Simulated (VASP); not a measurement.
# CaO (Fm-3m) in VASP: notebook

Aim: see how the results for CaO move with the level of theory and the settings. Levels: r2SCAN, PBE. Tasks: electric field gradients.

Program: VASP 6.6.1. These are calculated values, not measurements. Logs are shortened: lines on timing, memory, paths and dates and some standing lists are left out, and cuts for length are marked.

**1. The cell of the first run**

Symmetry: Fm-3m, No. 225, cubic system. The conventional cell has a = 4.813 Å, b = 4.813 Å, c = 4.813 Å, α = 90.00°, β = 90.00°, γ = 90.00°. Within 3.2 Å of Ca (site symmetry m-3m) lie 6 O at 2.41 Å. Within 3.2 Å of O (site symmetry m-3m) lie 6 Ca at 2.41 Å.

**2. Electric field gradients, r2SCAN**

Contents of POSCAR:

```
CaO
1.0
    0.0000000000      2.4065000000      2.4065000000
    2.4065000000      0.0000000000      2.4065000000
    2.4065000000      2.4065000000      0.0000000000
Ca O
1 1
Direct
    0.0000000000      0.0000000000      0.0000000000
    0.5000000000      0.5000000000      0.5000000000
```

Contents of INCAR.step1:

```
PREC = Accurate ; ENCUT = 1100
ISMEAR = -1 ; SIGMA = 0.02
LREAL = False ; LASPH = True
NELM = 120 ; NBANDS = 15
GGA = PE ; ALGO = Normal
EDIFF = 1E-5 ; LWAVE = True
LCHARG = False ; GGA_COMPAT = False
```

Contents of INCAR.step2:

```
PREC = Accurate ; ENCUT = 1100
EDIFF = 1E-8 ; ISMEAR = -1
SIGMA = 0.02 ; LREAL = False
LASPH = True ; NELM = 120
ALGO = Normal ; ISIF = 2
LWAVE = False ; LCHARG = False
METAGGA = R2SCAN ; LMIXTAU = True
LEFG = True ; NBANDS = 15
ISTART = 1 ; GGA_COMPAT = False
```

Contents of KPOINTS:

```
regular mesh
0
Gamma
  9 9 9
```

Potentials or basis: VASP PAW PBE potentials, release 64 (Ca_sv, O_h).

The run is started by

```
$ cat potpaw_PBE.64/Ca_sv/POTCAR potpaw_PBE.64/O_h/POTCAR > POTCAR
$ cp INCAR.step1 INCAR
$ mpirun -np 1 vasp_std > vasp.out
$ cp INCAR.step2 INCAR
$ mpirun -np 1 vasp_std > vasp.out
```

OUTCAR:

```text
PREC = Accurate
   ENCUT = 1100
   EDIFF = 1E-8
   ISMEAR = -1
   LREAL = False
   LASPH = True
   NELM = 120
   ISIF = 2
   METAGGA = R2SCAN
   ISTART = 1

 ion  position               nearest neighbor table
   1  0.000  0.000  0.000-
   2  0.500  0.500  0.500-

  LATTYP: Found a face centered cubic cell.
 ALAT       =     4.8130000000

  Lattice vectors:

 A1 = (   0.0000000000,   2.4065000000,   2.4065000000)
 A2 = (   2.4065000000,   0.0000000000,   2.4065000000)
 A3 = (   2.4065000000,   2.4065000000,   0.0000000000)

Analysis of symmetry for initial positions (statically):
=====================================================================
 Subroutine PRICEL returns:
 Original cell was already a primitive cell.

 Routine SETGRP: Setting up the symmetry group for a
 face centered cubic supercell.

 Subroutine GETGRP returns: Found 48 space group operations
 (whereof 48 operations were pure point group operations)
 out of a pool of 48 trial point group operations.

The static configuration has the point symmetry O_h .

Analysis of symmetry for dynamics (positions and initial velocities):
=====================================================================
 Subroutine PRICEL returns:
 Original cell was already a primitive cell.

 Routine SETGRP: Setting up the symmetry group for a
 face centered cubic supercell.

 Subroutine GETGRP returns: Found 48 space group operations
 (whereof 48 operations were pure point group operations)
 out of a pool of 48 trial point group operations.

The dynamic configuration has the point symmetry O_h .

 Subroutine INISYM returns: Found 48 space group operations
 (whereof 48 operations are pure point group operations),
 and found     1 'primitive' translations

----------------------------------------------------------------------------------------

                                     Primitive cell

  volume of cell :      27.8732

  direct lattice vectors                    reciprocal lattice vectors
     0.000000000  2.406500000  2.406500000    -0.207770621  0.207770621  0.207770621
     2.406500000  0.000000000  2.406500000     0.207770621 -0.207770621  0.207770621
     2.406500000  2.406500000  0.000000000     0.207770621  0.207770621 -0.207770621

  length of vectors
     3.403304938  3.403304938  3.403304938     0.359869272  0.359869272  0.359869272

  position of ions in fractional coordinates (direct lattice)
     0.000000000  0.000000000  0.000000000
     0.500000000  0.500000000  0.500000000

  ion indices of the primitive-cell ions
   primitive index   ion index
                 1           1
                 2           2

----------------------------------------------------------------------------------------

 KPOINTS: regular mesh

Automatic generation of k-mesh.
 Grid dimensions read from file:
 generate k-points for:    9    9    9

 Generating k-lattice:

  Cartesian coordinates                     Fractional coordinates (reciprocal lattice)
    -0.023085625  0.023085625  0.023085625     0.111111111  0.000000000  0.000000000
     0.023085625 -0.023085625  0.023085625     0.000000000  0.111111111  0.000000000
     0.023085625  0.023085625 -0.023085625     0.000000000  0.000000000  0.111111111

  Length of vectors
     0.039985475  0.039985475  0.039985475

  Shift w.r.t. Gamma in fractional coordinates (k-lattice)
     0.000000000  0.000000000  0.000000000

 Subroutine IBZKPT returns following result:
 ===========================================

 Found     35 irreducible k-points:

 Following reciprocal coordinates:
            Coordinates               Weight
  0.000000  0.000000  0.000000      1.000000
  0.111111  0.000000  0.000000      8.000000
  0.222222  0.000000  0.000000      8.000000
  0.333333  0.000000  0.000000      8.000000
  0.444444  0.000000  0.000000      8.000000
  0.111111  0.111111  0.000000      6.000000
[... 16 lines left out ...]
 -0.333333  0.333333  0.000000     12.000000
  0.444444  0.444444  0.000000      6.000000
 [... further k-points ...]
   k-points           NKPTS =     35   k-points in BZ     NKDIM =     35   number of bands    NBANDS=     15
   number of dos      NEDOS =    301   number of ions     NIONS =      2
   total plane-waves  NPLWV =  64000
   dimension x,y,z NGX =    40 NGY =   40 NGZ =   40
   dimension x,y,z NGXF=    80 NGYF=   80 NGZF=   80
   ions per type =               1   1
   NGX,Y,Z   is equivalent  to a cutoff of  19.54, 19.54, 19.54 a.u.
   NGXF,Y,Z  is equivalent  to a cutoff of  39.08, 39.08, 39.08 a.u.
 SYSTEM =  unknown system
   PREC   = accura    normal or accurate (medium, high low for compatibility)
   ISTART =      1    job   : 0-new  1-cont  2-samecut
   ICHARG =      0    charge: 1-file 2-atom 10-const
   ISPIN  =      1    spin polarized calculation?
   LNONCOLLINEAR =      F non collinear calculations
   LSORBIT =      F    spin-orbit coupling
   LASPH  =      T    aspherical Exc in radial PAW
   ENCUT  = 1100.0 eV  80.85 Ry    8.99 a.u.   9.20  9.20  9.20*2*pi/ulx,y,z
   NELM   =    120;   NELMIN=  2; NELMDL=  0     # of ELM steps
   EDIFF  = 0.1E-07   stopping-criterion for ELM
   LREAL  =      F    real-space projection
   EDIFFG = 0.1E-06   stopping-criterion for IOM
   NSW    =      0    number of steps for IOM
   IBRION =     -1    ionic relax: 0-MD 1-quasi-New 2-CG
   NFREE  =      0    steps in history (QN), initial steepest desc. (CG)
   ISIF   =      2    stress and relaxation
   ISYM   =      2    0-nonsym 1-usesym 2-fastsym
   POTIM  = 0.5000    time-step for ionic-motion
   TEBEG  =    0.0;   TEEND  =   0.0 temperature during run
   PSTRESS=    0.0 pullay stress
   NELECT =      16.0000    total number of electrons
   NUPDOWN=      -1.0000    fix difference up-down
   EMIN   =  10.00;   EMAX   =-10.00  energy-range for DOS
   EFERMI =   0.00;   METHOD = LEGACY
   ISMEAR =    -1;   SIGMA  =   0.02  broadening in eV -4-tet -1-fermi 0-gaus
   EFERMI_NEDOS =   21; number of points for ismear=-14 and -15
   IALGO  =     38    algorithm
   IMIX   =      4    mixing-type and parameters
     AMIX     =   0.40;   BMIX     =  1.00
     AMIX_MAG =   1.60;   BMIX_MAG =  1.00
  volume/ion in A,a.u.               =      13.94        94.05
  Fermi-wavevector in a.u.,A,eV,Ry     =   1.360564  2.571093 25.186211  1.851134
  Thomas-Fermi vector in A             =   2.487215
   LORBIT       =      0    0 simple, 1 ext, 2 COOP (PROOUT), +10 PAW based schemes
   METAGGA = R2SCAN    functional components
   LHFCALC =     F    Hartree Fock is set to
   AEXX    =    0.0000 exact exchange contribution
   IVDW    =     0    specifies the selected vdW correction
   LEPSILON=     F    determine dielectric tensor
   LRPA    =     F    only Hartree local field effects (RPA)
 non-spin polarized calculation
  energy-cutoff  :     1100.00
  volume of cell :       27.87
 maximum number of plane-waves:      2331
 NGX is ok and might be reduce to    40

 number of electron      16.0000001 magnetization

 Free energy of the ion-electron system (eV)
  ---------------------------------------------------
  ext. energy  EPLUGINS =         0.00000000
  ---------------------------------------------------
  free energy    TOTEN  =       -19.46470183 eV

  energy without entropy =      -19.46470183  energy(sigma->0) =      -19.46470183

 E-fermi :   2.6994     XC(G=0): -11.0552

 val. band max:        2.2652919799   @ k =   0.0000   0.0000   0.0000
 cond. band min:       6.5176995353   @ k =   0.4444   0.4444   0.0000
 fundamental gap:      4.2524075554
 Fermi energy:         2.6993516148

 k-point     1 :       0.0000    0.0000    0.0000
  band No.  band energies     occupation
      1     -36.8069      2.00000
      2     -16.7017      2.00000
      3     -16.7017      2.00000
      4     -16.7017      2.00000
      5     -14.2018      2.00000
      6       2.2653      2.00000
      7       2.2653      2.00000
      8       2.2653      2.00000
      9       7.6584      0.00000
     10       9.1118      0.00000
     11       9.1118      0.00000
     12       9.1118      0.00000
     13      10.7012      0.00000
     14      10.7012      0.00000
     15      18.0154      0.00000

 k-point     2 :       0.1111    0.0000    0.0000
  band No.  band energies     occupation
      1     -36.7953      2.00000
      2     -16.8921      2.00000
      3     -16.7076      2.00000
      4     -16.7076      2.00000
      5     -14.0038      2.00000
      6       1.8491      2.00000
      7       2.1000      2.00000
      8       2.1000      2.00000
      9       8.2078      0.00000
     10       9.0698      0.00000
     11       9.3260      0.00000
     12       9.3260      0.00000
     13      10.9967      0.00000
     14      10.9967      0.00000
     15      18.5060      0.00000

 k-point     3 :       0.2222    0.0000    0.0000
  band No.  band energies     occupation
      1     -36.7660      2.00000
      2     -17.2875      2.00000
      3     -16.7225      2.00000
      4     -16.7225      2.00000
      5     -13.5883      2.00000
      6       0.9895      2.00000
      7       1.7191      2.00000
      8       1.7191      2.00000
      9       9.0706      0.00000
     10       9.4861      0.00000
     11       9.9061      0.00000
     12       9.9061      0.00000
     13      11.7430      0.00000
     14      11.7430      0.00000
     15      19.0557      0.00000
[... 343 lines left out ...]
 k-point    23 :      -0.3333    0.3333    0.0000
  band No.  band energies     occupation
      1     -36.6846      2.00000
      2     -17.4521      2.00000
      3     -17.1172      2.00000
      4     -16.8247      2.00000
      5     -13.3947      2.00000
      6       0.5645      2.00000
      7       1.1566      2.00000
      8       1.3074      2.00000
      9       8.8532      0.00000
     10      10.3114      0.00000
     11      11.6058      0.00000
     12      11.6278      0.00000
     13      13.1143      0.00000
     14      16.5764      0.00000
     15      16.8819      0.00000

 k-point    24 :       0.4444    0.4444    0.0000
  band No.  band energies     occupation
      1     -36.6819      2.00000
      2     -17.2994      2.00000
      3     -16.9181      2.00000
      4     -16.9181      2.00000
      5     -13.9372      2.00000
      6       0.9016      2.00000
      7       1.8908      2.00000
      8       1.8908      2.00000
      9       6.5177      0.00000
     10      10.9361      0.00000
     11      11.8359      0.00000
     12      12.4027      0.00000
     13      12.4027      0.00000
     14      14.1728      0.00000
     15      17.1416      0.00000

 [... further k-points ...]

------------------------ aborting loop because EDIFF is reached ----------------------------------------

  FORCE on cell =-STRESS in cart. coord.  units (eV):
  Direction    XX          YY          ZZ          XY          YZ          ZX
  --------------------------------------------------------------------------------------
  -------------------------------------------------------------------------------------
  Total       -0.0454646     -0.0454646     -0.0454646      0.0000000      0.0000000     -0.0000000
  in kB       -2.6133410     -2.6133410     -2.6133410      0.0000000      0.0000000     -0.0000000
  external PRESSURE =      -2.6133410 kB  Pullay stress =       0.0000000 kB

 VOLUME and BASIS-vectors are now :
 -----------------------------------------------------------------------------
  energy-cutoff  :     1100.00
  volume of cell :       27.87
      direct lattice vectors                 reciprocal lattice vectors
     0.000000000  2.406500000  2.406500000    -0.207770621  0.207770621  0.207770621
     2.406500000  0.000000000  2.406500000     0.207770621 -0.207770621  0.207770621
     2.406500000  2.406500000  0.000000000     0.207770621  0.207770621 -0.207770621

 POSITION                                       TOTAL-FORCE (eV/Angst)
 -----------------------------------------------------------------------------------
      0.00000      0.00000      0.00000         0.000000      0.000000      0.000000
      2.40650      2.40650      2.40650        -0.000000     -0.000000     -0.000000
 -----------------------------------------------------------------------------------
    total drift:                                0.000000     -0.000000      0.000000

  FREE ENERGIE OF THE ION-ELECTRON SYSTEM (eV)
  ---------------------------------------------------
  free  energy   TOTEN  =       -19.4647018293 eV

  energy  without entropy=      -19.4647018293  energy(sigma->0) =      -19.46470183

 Electric field gradients (V/A^2)
---------------------------------------------------------------------
 ion       V_xx      V_yy      V_zz      V_xy      V_xz      V_yz
---------------------------------------------------------------------
   1       0.000     0.000     0.000     0.000     0.000     0.000
   2      -0.000    -0.000     0.000     0.001     0.001     0.001
---------------------------------------------------------------------

 Electric field gradients after diagonalization (V/A^2)
 (convention: |V_zz| > |V_xx| > |V_yy|)
----------------------------------------------------------------------
 ion       V_xx      V_yy      V_zz     asymmetry (V_yy - V_xx)/ V_zz
----------------------------------------------------------------------
   1      -0.000    -0.000     0.000       0.000
   2      -0.001    -0.001     0.002       0.000
----------------------------------------------------------------------

           NMR quadrupolar parameters

 Cq : quadrupolar parameter    Cq=e*Q*V_zz/h
 eta: asymmetry parameters     (V_yy - V_xx)/ V_zz
 Q  : nuclear electric quadrupole moment in mb (millibarn)
----------------------------------------------------------------------
 ion       Cq(MHz)       eta       Q (mb)
----------------------------------------------------------------------
   1       0.000       0.000       1.000
   2       0.000       0.000       1.000
----------------------------------------------------------------------
```

Wall time 2.7 min (1 thread of Intel Xeon 6975P-C (Granite Rapids), shared host); peak memory 0.29 GiB.

What came out:

| Quantity | Value |
| --- | --- |
| Free energy | -19.4647 eV |
| Pressure | -0.3 GPa |
| Band gap on the k mesh | 4.25 eV (least direct gap 4.63 eV) |
| Largest electric field gradient by atom | under 0.05 V/Å² on every atom |

Caveat: the PAW data sets were made with another functional, which shifts forces and pressure a little; an odd mesh through Γ misses points on the zone boundary, where band edges can lie.

(Continued in part 2 of 2.)
